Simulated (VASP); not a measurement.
# GaS3 (P-31m) in VASP: single point with PBE

Aim: the single point of GaS3 with PBE.

Everything below comes from runs of VASP 6.6.1. Logs are shortened: lines on timing, memory, paths and dates and some standing lists are left out, and cuts for length are marked.

**1. The cell of the first run**

The structure is trigonal, space group P-31m (No. 162). Conventional cell: a = 5.229 Å, b = 5.229 Å, c = 7.614 Å, α = 90.00°, β = 90.00°, γ = 120.00°. Ga (site symmetry 32) has 6 S at 2.47 Å and 3 Ga at 3.02 Å within 3.3 Å. Within 3.3 Å of S (site symmetry m) lie 2 Ga at 2.47 Å and 6 S at 2.60 to 3.25 Å.

**2. Single point, PBE**

Input file INCAR:

```
SYSTEM = GaS3
PREC = Accurate
ENCUT = 500
EDIFF = 1E-6
ISMEAR = 0
SIGMA = 0.2
LREAL = .False.
LASPH = .True.
NELM = 120
ALGO = Normal
ISIF = 2
LWAVE = .False.
LCHARG = .True.
GGA = PE
LELF = .True.
LVHAR = .True.
NBANDS = 41
GGA_COMPAT = .False.
```

Input file KPOINTS:

```
Automatic mesh
0
Gamma
  6 6 4
  0 0 0
```

Input file POSCAR:

```
GaS3
1.0
    5.2286340760      0.0000000000      0.0000000000
   -2.6143170380      4.5281299369      0.0000000000
    0.0000000000      0.0000000000      7.6140851763
Ga S
2 6
Direct
    0.6666666667      0.3333333333      0.0000000000
    0.3333333333      0.6666666667      0.0000000000
    0.7127691622      0.7127691622      0.7884502005
    0.2872308378      0.2872308378      0.2115497995
    1.0000000000      0.2872308378      0.7884502005
    0.2872308378      1.0000000000      0.7884502005
    0.7127691622      0.0000000000      0.2115497995
    0.0000000000      0.7127691622      0.2115497995
```

Potentials or basis: VASP PAW PBE potentials, release 64 (Ga_d, S).

Started as:

```sh
cat potpaw_PBE.64/Ga_d/POTCAR potpaw_PBE.64/S/POTCAR > POTCAR
mpirun -np 1 vasp_std > vasp.out
```

OUTCAR:

```text
SYSTEM = GaS3
   PREC = Accurate
   ENCUT = 500
   EDIFF = 1E-6
   ISMEAR = 0
   LREAL = .False.
   LASPH = .True.
   NELM = 120
   ISIF = 2
   GGA = PE

 ion  position               nearest neighbor table
   1  0.667  0.333  0.000-   7 2.47   5 2.47   8 2.47   6 2.47   3 2.47   4 2.47
   2  0.333  0.667  0.000-   6 2.47   8 2.47   5 2.47   7 2.47   4 2.47   3 2.47
   3  0.713  0.713  0.788-   1 2.47   2 2.47   5 2.60   6 2.60
   4  0.287  0.287  0.212-   2 2.47   1 2.47   8 2.60   7 2.60
   5  0.000  0.287  0.788-   1 2.47   2 2.47   3 2.60   6 2.60
   6  0.287  0.000  0.788-   2 2.47   1 2.47   5 2.60   3 2.60
   7  0.713  0.000  0.212-   1 2.47   2 2.47   4 2.60   8 2.60
   8  0.000  0.713  0.212-   2 2.47   1 2.47   4 2.60   7 2.60

  LATTYP: Found a hexagonal cell.
 ALAT       =     5.2286340760
 C/A-ratio  =     1.4562283506

  Lattice vectors:

 A1 = (   5.2286340760,   0.0000000000,   0.0000000000)
 A2 = (  -2.6143170380,   4.5281299369,   0.0000000000)
 A3 = (   0.0000000000,   0.0000000000,   7.6140851763)

Analysis of symmetry for initial positions (statically):
=====================================================================
 Subroutine PRICEL returns:
 Original cell was already a primitive cell.

 Routine SETGRP: Setting up the symmetry group for a
 hexagonal supercell.

 Subroutine GETGRP returns: Found 12 space group operations
 (whereof 12 operations were pure point group operations)
 out of a pool of 24 trial point group operations.

The static configuration has the point symmetry D_3d.

Analysis of symmetry for dynamics (positions and initial velocities):
=====================================================================
 Subroutine PRICEL returns:
 Original cell was already a primitive cell.

 Routine SETGRP: Setting up the symmetry group for a
 hexagonal supercell.

 Subroutine GETGRP returns: Found 12 space group operations
 (whereof 12 operations were pure point group operations)
 out of a pool of 24 trial point group operations.

The dynamic configuration has the point symmetry D_3d.

 Subroutine INISYM returns: Found 12 space group operations
 (whereof 12 operations are pure point group operations),
 and found     1 'primitive' translations

----------------------------------------------------------------------------------------

                                     Primitive cell

  volume of cell :     180.2706

  direct lattice vectors                    reciprocal lattice vectors
     5.228634076  0.000000000  0.000000000     0.191254539  0.110420860  0.000000000
    -2.614317038  4.528129937  0.000000000     0.000000000  0.220841719  0.000000000
     0.000000000  0.000000000  7.614085176     0.000000000  0.000000000  0.131335542

  length of vectors
     5.228634076  5.228634076  7.614085176     0.220841719  0.220841719  0.131335542

  position of ions in fractional coordinates (direct lattice)
     0.666666667  0.333333333  0.000000000
     0.333333333  0.666666667  0.000000000
     0.712769162  0.712769162  0.788450201
     0.287230838  0.287230838  0.211549799
     0.000000000  0.287230838  0.788450201
     0.287230838  0.000000000  0.788450201
     0.712769162  0.000000000  0.211549799
     0.000000000  0.712769162  0.211549799

  ion indices of the primitive-cell ions
   primitive index   ion index
                 1           1
                 2           2
                 3           3
                 4           4
                 5           5
                 6           6
                 7           7
                 8           8

----------------------------------------------------------------------------------------

 KPOINTS: Automatic mesh

Automatic generation of k-mesh.
 Grid dimensions read from file:
 generate k-points for:    6    6    4

 Generating k-lattice:

  Cartesian coordinates                     Fractional coordinates (reciprocal lattice)
     0.031875757  0.018403477  0.000000000     0.166666667  0.000000000  0.000000000
     0.000000000  0.036806953  0.000000000     0.000000000  0.166666667  0.000000000
     0.000000000  0.000000000  0.032833885     0.000000000  0.000000000  0.250000000

  Length of vectors
     0.036806953  0.036806953  0.032833885

  Shift w.r.t. Gamma in fractional coordinates (k-lattice)
     0.000000000  0.000000000  0.000000000

 Subroutine IBZKPT returns following result:
 ===========================================

 Found     24 irreducible k-points:

 Following reciprocal coordinates:
            Coordinates               Weight
  0.000000  0.000000  0.000000      1.000000
  0.166667  0.000000  0.000000      6.000000
  0.333333  0.000000  0.000000      6.000000
  0.500000  0.000000  0.000000      3.000000
  0.166667  0.166667  0.000000      6.000000
  0.333333  0.166667  0.000000     12.000000
[... 16 lines left out ...]
  0.333333  0.166667  0.500000     12.000000
  0.333333  0.333333  0.500000      2.000000
   k-points           NKPTS =     24   k-points in BZ     NKDIM =     24   number of bands    NBANDS=     41
   number of dos      NEDOS =    301   number of ions     NIONS =      8
   total plane-waves  NPLWV =  89600
   dimension x,y,z NGX =    40 NGY =   40 NGZ =   56
   dimension x,y,z NGXF=    80 NGYF=   80 NGZF=  112
   ions per type =               2   6
   NGX,Y,Z   is equivalent  to a cutoff of  12.72, 12.72, 12.23 a.u.
   NGXF,Y,Z  is equivalent  to a cutoff of  25.44, 25.44, 24.45 a.u.
 SYSTEM =  GaS3
   PREC   = accura    normal or accurate (medium, high low for compatibility)
   ISTART =      0    job   : 0-new  1-cont  2-samecut
   ICHARG =      2    charge: 1-file 2-atom 10-const
   ISPIN  =      1    spin polarized calculation?
   LNONCOLLINEAR =      F non collinear calculations
   LSORBIT =      F    spin-orbit coupling
   LASPH  =      T    aspherical Exc in radial PAW
   ENCUT  =  500.0 eV  36.75 Ry    6.06 a.u.   9.53  9.53 13.88*2*pi/ulx,y,z
   NELM   =    120;   NELMIN=  2; NELMDL= -5     # of ELM steps
   EDIFF  = 0.1E-05   stopping-criterion for ELM
   LREAL  =      F    real-space projection
   EDIFFG = 0.1E-04   stopping-criterion for IOM
   NSW    =      0    number of steps for IOM
   IBRION =     -1    ionic relax: 0-MD 1-quasi-New 2-CG
   NFREE  =      0    steps in history (QN), initial steepest desc. (CG)
   ISIF   =      2    stress and relaxation
   ISYM   =      2    0-nonsym 1-usesym 2-fastsym
   POTIM  = 0.5000    time-step for ionic-motion
   TEBEG  =    0.0;   TEEND  =   0.0 temperature during run
   PSTRESS=    0.0 pullay stress
   NELECT =      62.0000    total number of electrons
   NUPDOWN=      -1.0000    fix difference up-down
   EMIN   =  10.00;   EMAX   =-10.00  energy-range for DOS
   EFERMI =   0.00;   METHOD = LEGACY
   ISMEAR =     0;   SIGMA  =   0.20  broadening in eV -4-tet -1-fermi 0-gaus
   EFERMI_NEDOS =   21; number of points for ismear=-14 and -15
   IALGO  =     38    algorithm
   IMIX   =      4    mixing-type and parameters
     AMIX     =   0.40;   BMIX     =  1.00
     AMIX_MAG =   1.60;   BMIX_MAG =  1.00
  volume/ion in A,a.u.               =      22.53       152.07
  Fermi-wavevector in a.u.,A,eV,Ry     =   1.147001  2.167517 17.899976  1.315611
  Thomas-Fermi vector in A             =   2.283683
   LORBIT       =      0    0 simple, 1 ext, 2 COOP (PROOUT), +10 PAW based schemes
   GGA     = PE    functional components
   LHFCALC =     F    Hartree Fock is set to
   AEXX    =    0.0000 exact exchange contribution
   IVDW    =     0    specifies the selected vdW correction
   LEPSILON=     F    determine dielectric tensor
   LRPA    =     F    only Hartree local field effects (RPA)
 non-spin polarized calculation
 Gauss-broadening in eV      SIGMA  =   0.20
  energy-cutoff  :      500.00
  volume of cell :      180.27
 maximum number of plane-waves:      4630
 NGX is ok and might be reduce to    40

 number of electron      62.0000008 magnetization

 Free energy of the ion-electron system (eV)
  ---------------------------------------------------
  ext. energy  EPLUGINS =         0.00000000
  ---------------------------------------------------
  free energy    TOTEN  =       -28.65040679 eV

  energy without entropy =      -28.58431189  energy(sigma->0) =      -28.61735934

 E-fermi :   3.1574     XC(G=0):  -8.9877

 val. band max:        3.1432800695   @ k =   0.1667   0.1667   0.0000
 cond. band min:       3.1574559491   @ k =  -0.1667   0.3333   0.2500
 fundamental gap:      0.0141758795
 Fermi energy:         3.1574159994

 k-point     1 :       0.0000    0.0000    0.0000
  band No.  band energies     occupation
      1     -11.8923      2.00000
      2     -11.7701      2.00000
      3     -11.7701      2.00000
      4     -11.6576      2.00000
      5     -11.6576      2.00000
      6     -11.5597      2.00000
[... 33 lines left out ...]
     40       9.9548      0.00000
     41       9.9777      0.00000

 k-point     2 :       0.1667    0.0000    0.0000
  band No.  band energies     occupation
      1     -11.8127      2.00000
      2     -11.7907      2.00000
      3     -11.7314      2.00000
      4     -11.6732      2.00000
      5     -11.6364      2.00000
      6     -11.5844      2.00000
[... 33 lines left out ...]
     40       9.6300      0.00000
     41      10.0076      0.00000

 k-point     3 :       0.3333    0.0000    0.0000
  band No.  band energies     occupation
      1     -11.8531      2.00000
      2     -11.8478      2.00000
      3     -11.6546      2.00000
      4     -11.6235      2.00000
      5     -11.6087      2.00000
      6     -11.5999      2.00000
[... 33 lines left out ...]
     40       9.1668      0.00000
     41      10.2806      0.00000

 k-point     4 :       0.5000    0.0000    0.0000
  band No.  band energies     occupation
      1     -11.8821      2.00000
      2     -11.8653      2.00000
      3     -11.6382      2.00000
      4     -11.6220      2.00000
      5     -11.6166      2.00000
      6     -11.5970      2.00000
[... 825 lines left out ...]
     40       9.4083      0.00000
     41      10.0709      0.00000

 k-point    23 :       0.3333    0.1667    0.5000
  band No.  band energies     occupation
      1     -11.9323      2.00000
      2     -11.7898      2.00000
      3     -11.6834      2.00000
      4     -11.6403      2.00000
      5     -11.5950      2.00000
      6     -11.5727      2.00000
[... 33 lines left out ...]
     40       9.3289      0.00000
     41       9.7346      0.00000

 k-point    24 :       0.3333    0.3333    0.5000
  band No.  band energies     occupation
      1     -11.9631      2.00000
      2     -11.7310      2.00000
      3     -11.7310      2.00000
      4     -11.6524      2.00000
      5     -11.5760      2.00000
      6     -11.5760      2.00000
[... 33 lines left out ...]
     40       9.4269      0.00000
     41       9.5785      0.00000

------------------------ aborting loop because EDIFF is reached ----------------------------------------

  FORCE on cell =-STRESS in cart. coord.  units (eV):
  Direction    XX          YY          ZZ          XY          YZ          ZX
  --------------------------------------------------------------------------------------
  -------------------------------------------------------------------------------------
  Total        0.0770753      0.0770753     -0.1032854      0.0000000      0.0000000     -0.0000000
  in kB        0.6850164      0.6850164     -0.9179621      0.0000000      0.0000000     -0.0000000
  external PRESSURE =       0.1506902 kB  Pullay stress =       0.0000000 kB

 VOLUME and BASIS-vectors are now :
 -----------------------------------------------------------------------------
  energy-cutoff  :      500.00
  volume of cell :      180.27
      direct lattice vectors                 reciprocal lattice vectors
     5.228634076  0.000000000  0.000000000     0.191254539  0.110420860  0.000000000
    -2.614317038  4.528129937  0.000000000     0.000000000  0.220841719  0.000000000
     0.000000000  0.000000000  7.614085176     0.000000000  0.000000000  0.131335542

 POSITION                                       TOTAL-FORCE (eV/Angst)
 -----------------------------------------------------------------------------------
      2.61432      1.50938      0.00000         0.000000      0.000000      0.000000
     -0.00000      3.01875      0.00000         0.000000      0.000000      0.000000
      1.86340      3.22751      6.00333         0.009640      0.016698      0.006577
      0.75091      1.30062      1.61076        -0.009640     -0.016698     -0.006577
     -0.75091      1.30062      6.00333         0.009640     -0.016698      0.006577
      1.50182      0.00000      6.00333        -0.019281      0.000000      0.006577
      3.72681      0.00000      1.61076         0.019281      0.000000     -0.006577
     -1.86340      3.22751      1.61076        -0.009640      0.016698     -0.006577
 -----------------------------------------------------------------------------------
    total drift:                                0.000000     -0.000000      0.000000

  FREE ENERGIE OF THE ION-ELECTRON SYSTEM (eV)
  ---------------------------------------------------
  free  energy   TOTEN  =       -28.6504067922 eV

  energy  without entropy=      -28.5843118927  energy(sigma->0) =      -28.61735934
```

Run time: 3.3 min. Hardware: 1 thread of Intel Xeon (Emerald Rapids), shared host; peak memory 0.35 GiB.

Results:

```yaml
Free_energy: -28.6504 eV
Pressure: 0.0 GPa
Largest_force: 0.020 eV/Å
Band_gap_on_the_k_mesh: zero (bands 31 and 32 overlap by 2.11 eV)
```

Forces in eV/Å, atoms in the order of the input:
```
Ga   0.000  0.000  0.000
Ga   0.000  0.000  0.000
S    0.010  0.017  0.007
S   -0.010 -0.017 -0.007
S    0.010 -0.017  0.007
S   -0.019  0.000  0.007
S    0.019  0.000 -0.007
S   -0.010  0.017 -0.007
```

Stress tensor (GPa, compression positive):
```
 0.07  0.00  0.00
 0.00  0.07  0.00
 0.00  0.00 -0.09
```

Levels at points of the mesh, in eV from the Fermi level:
```tsv
k point	band 29	band 30	band 31	band 32	band 33	band 34
(0.00, 0.00, 0.00)	-1.24	-1.24	1.69	1.92	1.92	1.93
(0.50, 0.00, 0.00)	-1.26	-0.53	-0.32	0.07	0.41	0.49
(0.00, 0.00, 0.50)	-1.19	-1.19	1.91	1.91	1.93	1.93
(0.50, 0.00, 0.50)	-1.24	-0.67	-0.27	0.07	0.42	0.48
```

Caveat: this functional lacks dispersion, which binds layers or chains, so the pressure and a relaxed spacing across them are unreliable.
